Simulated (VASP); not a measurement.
A run of VASP 6.6.1:

The input INCAR:

```
PREC     = Accurate       # precision mode
ENCUT    = 500            # plane-wave cutoff, eV
EDIFF    = 1E-6           # SCF threshold, eV
ISMEAR   = 0              # smearing method
SIGMA    = 0.01           # smearing width, eV
LREAL    = F              # projectors in reciprocal space
LASPH    = T              # aspherical terms in the spheres
NELM     = 120            # most SCF steps
ALGO     = Normal         # electronic algorithm
ISIF     = 2              # what is computed and relaxed
LWAVE    = F              # write WAVECAR
LCHARG   = F              # write CHGCAR
GGA      = PE             # functional
NBANDS   = 16             # bands
GGA_COMPAT= F
```

Contents of KPOINTS:

```
Automatic mesh
0
Gamma
  4 4 4
```

The input POSCAR:

```
GaAs
1.0
    0.0000000000      2.8330850947      2.8330850947
    2.8330850947      0.0000000000      2.8330850947
    2.8330850947      2.8330850947      0.0000000000
Ga As
1 1
Direct
    0.0000000000      0.0000000000      0.0000000000
    0.2500000000      0.2500000000      0.2500000000
```

Potentials or basis: VASP PAW PBE potentials, release 64 (Ga_d, As).

Run with:

```sh
$ cat potpaw_PBE.64/Ga_d/POTCAR potpaw_PBE.64/As/POTCAR > POTCAR
$ mpirun -np 1 vasp_std > vasp.out
```

Hardware: 1 thread of Intel Xeon 6975P-C, with other jobs on the host.

Task: Estimate the wall time of this run.

Result: Run time: 10 s on 1 thread of Intel Xeon 6975P-C (shared host), peak memory 0.16 GiB. Counts: scf iterations 12, k points 8.
